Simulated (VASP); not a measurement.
Set up this calculation in VASP 6.6.1, as the native input.

- Task: single point
- Functional: BLYP
- Potentials or basis: VASP PAW PBE potentials, release 64 (P)
- Cutoff: 520 eV
- k mesh: 9 × 9 × 14
- Occupations: fermi-dirac, width 0.1 eV
- Spin: no spin polarisation
- Dipole correction: no
- Further INCAR settings: ALGO = Normal; EDIFF = 1e-07; NBANDS = 14

The structure of P lies in POSCAR:

```
P
1.0
    4.6759116614      0.0000000000      0.0000000000
   -2.3379558307      4.0494582846      0.0000000000
    0.0000000000      0.0000000000      2.5171647688
P
3
Direct
    0.0000000000      1.0000000000      0.0000000000
    0.3333333333      0.6666666667      0.5000000000
    0.6666666667      0.3333333333      0.5000000000
```

This isn't the form of P at room conditions, which is orthorhombic.

One way to write it, as run:

INCAR

```
SYSTEM = P
PREC = Accurate ; ENCUT = 520
EDIFF = 1E-7 ; ISMEAR = -1
SIGMA = 0.1 ; LREAL = .False.
LASPH = .True. ; NELM = 100
ALGO = Normal ; ISIF = 2
LWAVE = .False. ; LCHARG = .False.
GGA = B5 ; ALDAX = 1.0
AGGAX = 1.0 ; AGGAC = 1.0
ALDAC = 0.0 ; NBANDS = 14
```

KPOINTS

```
Automatic mesh
0
Gamma
  9 9 14
  0 0 0
```

Potentials or basis: VASP PAW PBE potentials, release 64 (P).

Command:

```sh
$ cat potpaw_PBE.64/P/POTCAR > POTCAR
$ mpirun -np 1 vasp_std > vasp.out
```

Results of the run:

```
Pressure               : 2.9 GPa
Band gap on the k mesh : zero (an odd number of electrons rules out a gap without spin polarisation)
```

Caveat: the PAW data sets were made with another functional, which shifts forces and pressure a little; an odd number of electrons without spin polarisation forces a metal; a magnetic or distorted state may lie lower.

Wall time 51 s on 1 thread of Intel(R) Xeon(R) Platinum 8259CL CPU @ 2.50GHz (Skylake/Cascade Lake), with other jobs on the host, peak memory 0.18 GiB.
